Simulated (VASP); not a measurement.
Input of a VASP 6.6.1 run:

The input INCAR:

```
PREC     = Accurate       # precision mode
ENCUT    = 400            # plane-wave cutoff, eV
EDIFF    = 1E-6           # SCF threshold, eV
ISMEAR   = -1             # smearing method
SIGMA    = 0.05           # smearing width, eV
LREAL    = False          # projectors in reciprocal space
LASPH    = True           # aspherical terms in the spheres
NELM     = 200            # most SCF steps
ALGO     = Normal         # electronic algorithm
ISIF     = 2              # what is computed and relaxed
LWAVE    = False          # write WAVECAR
LCHARG   = False          # write CHGCAR
ISPIN    = 2              # spin polarisation
MAGMOM   = 0 0 5 0 0 0 0 0 0 0 # initial moments
LORBIT   = 11             # projections on sites
LMAXMIX  = 4              # l up to which the mixer works
GGA      = PS             # functional
IVDW     = 12             # dispersion correction
NBANDS   = 58             # bands
NELECT   = 85.0         
GGA_COMPAT= False
```

The input KPOINTS:

```
Automatic mesh
0
Gamma
  2 2 2
  0.5 0.5 0.5
```

POSCAR

```
Cs2CrSnBr6
1.0
   11.5000000000      0.0000000000      0.0000000000
    0.0000000000      5.7500000000      0.0000000000
    0.0000000000      0.0000000000      5.7500000000
Cs Cr Sn Br
2 1 1 6
Direct
    0.9993510000      0.9996350000      0.0001520000
    0.4987980000      0.0001980000      0.0018610000
    0.2504050000      0.5017870000      0.4971160000
    0.7506890000      0.5055480000      0.4992470000
    0.2525890000      0.4962200000      0.0018920000
    0.7470650000      0.4980410000      0.9970580000
    0.0006840000      0.5002380000      0.5001500000
    0.5006050000      0.5039610000      0.4998220000
    0.2475260000      0.0024030000      0.4982550000
    0.7495970000      0.9974850000      0.5038600000
```

Potentials or basis: VASP PAW PBE potentials, release 64 (Cs_sv, Cr_pv, Sn_d, Br).

Command:

```console
$ cat potpaw_PBE.64/Cs_sv/POTCAR potpaw_PBE.64/Cr_pv/POTCAR potpaw_PBE.64/Sn_d/POTCAR potpaw_PBE.64/Br/POTCAR > POTCAR
$ mpirun -np 1 vasp_std > vasp.out
```

Question: What does it give for the dispersion energy per atom?

Answer: -0.212 eV.

Question: What does it give for the largest force?

Answer: 0.887 eV/Å.

Forces on the atoms (eV/Å):
```
Cs  -0.061  0.003 -0.001
Cs   0.068  0.002 -0.003
Cr   0.008  0.003 -0.079
Sn  -0.039 -0.037  0.007
Br  -0.001  0.007  0.073
Br   0.032  0.017  0.030
Br   0.865  0.000 -0.008
Br  -0.887 -0.018 -0.006
Br   0.001 -0.008  0.012
Br   0.015  0.031 -0.025
```

Caveat: the k points lie up to 0.55 Å⁻¹ apart; the cell carries a net charge on a neutralising background, which shifts energy and pressure; three body term missing; the PAW data sets were made with another functional, which shifts forces and pressure a little.

Run time: the PBEsol+D3(BJ) single point behind this (10 atoms in its input) took 1.9 min on one MPI rank of AMD EPYC 9R45 (Zen 5). The host was shared with other jobs.
